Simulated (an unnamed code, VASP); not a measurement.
TiSb2Se2: VASP beside the unnamed code

The input INCAR:

```
  PREC = Accurate
  ENCUT = 520
  EDIFF = 1E-6
  ISMEAR = 0
  SIGMA = 0.1
  LREAL = F
  LASPH = T
  NELM = 150
  ALGO = Normal
  ISIF = 2
  LWAVE = F
  LCHARG = F
  ISPIN = 2
  MAGMOM = 1 0 0 0 0
  LORBIT = 11
  LMAXMIX = 4
  GGA = PE
  NBANDS = 29
```

File KPOINTS:

```
Automatic mesh
0
Gamma
  6 6 2
```

POSCAR

```
TiSb2Se2
1.0
    4.6658016900      0.0000000000      0.0000000000
   -2.3329008400      4.0407027900      0.0000000000
    0.0000000000      0.0000000000      8.0186449500
Ti Sb Se
1 2 2
Direct
    0.0000000000      0.0000000000      0.0000000000
    0.3333333300      0.6666666700      0.6293000000
    0.6666666700      0.3333333300      0.3707000000
    0.3333333300      0.6666666700      0.2621699900
    0.6666666700      0.3333333300      0.7378300100
```

Input for the unnamed code:

```yaml
crystal:
  lattice:
    - [4.66580169, 0.0, 0.0]
    - [-2.33290084, 4.04070279, 0.0]
    - [0.0, 0.0, 8.01864495]
  atoms:
    - { symbol: Ti, position: [0.0, 0.0, 0.0], spin: 1.0 }
    - { symbol: Sb, position: [0.33333333, 0.66666667, 0.6293] }
    - { symbol: Sb, position: [0.66666667, 0.33333333, 0.3707] }
    - { symbol: Se, position: [0.33333333, 0.66666667, 0.26216999] }
    - { symbol: Se, position: [0.66666667, 0.33333333, 0.73783001] }
basis:
  ecutwfc: 420
kpoints:
  mp_grid: { grid: [6, 6, 2] }
hamiltonian:
  xc: pbe
scf:
  occupations: { method: gaussian, width: 0.1 }
  lower_state_search: "off"
output:
  forces: true
  stress: true
  eigenvalues: true
  populations: true
magnetization:
  spin_polarized: true
```

Change from the starting cell: species swapped into the CaAl2Ge2 type (P-3m1, No. 164).

Alike in both runs: task single point; functional PBE; k mesh 6 × 6 × 2; occupations gaussian, width 0.1 eV; collinear spin.

|  | VASP | unnamed code |
| --- | --- | --- |
| version | VASP 6.6.1 | unnamed code |
| potentials or method | VASP PAW PBE potentials, release 64 (Ti_sv, Sb, Se) | scalar-relativistic, plane waves, PAW |
| plane-wave cutoff (eV) | 520 | 420 |
| valence electrons in the cell | 34 | 74 |

VASP gave:

| Item | Value |
| --- | --- |
| gap on the k mesh at the Fermi level (eV) | none |
| pressure (GPa) | -0.2 |
| traceless stress, the component that is largest in VASP (GPa) | -0.22 |
| rms of the force components (eV/Å) | 0.780 |
| net moment per atom (μB) | 0.46 |
| size of the moment on the site where the two differ most (μB) | 1.73 |

Problem. Which values does the unnamed code return?

Solution. gap on the k mesh at the Fermi level (eV): none; pressure (GPa): -0.2; traceless stress, the component that is largest in VASP (GPa): -0.22; rms of the force components (eV/Å): 0.783; net moment per atom (μB): 0.46; size of the moment on the site where the two differ most (μB): 1.96.

Site moments also hang on the region over which each program counts them. Atom by atom the forces differ by 0.004 eV/Å (rms over components). A gap of «none» marks a metal or a gap that the smearing closes. With one functional, cell and mesh, what is left measures potentials, basis and numerics. VASP's potentials hold 34 valence electrons a cell and the unnamed code's 74, so a difference there can come from the potentials and not from the codes.

The k mesh is coarse, so the values compare programs but aren't converged. Spin-orbit coupling is off throughout.

Time and hardware:

|  | VASP | unnamed code |
| --- | --- | --- |
| wall time | not given | 86 s |
| run on | 1 core | 1 thread |
| processor | Intel Xeon Platinum 8375C (Ice Lake) | Intel Xeon at 2.5 GHz (Skylake/Cascade Lake) |
| launch command | `mpirun -np 1 vasp_std > vasp.out` | `dft run input.yaml --threads 1 --pin off --max-ram 2560MiB --backend cpu --events-out ev --progress --plain --runs-dir out` |

Each run was timed once on a shared host, so it is rough. A run may also have computed things that aren't shown. The unnamed code was a development build.
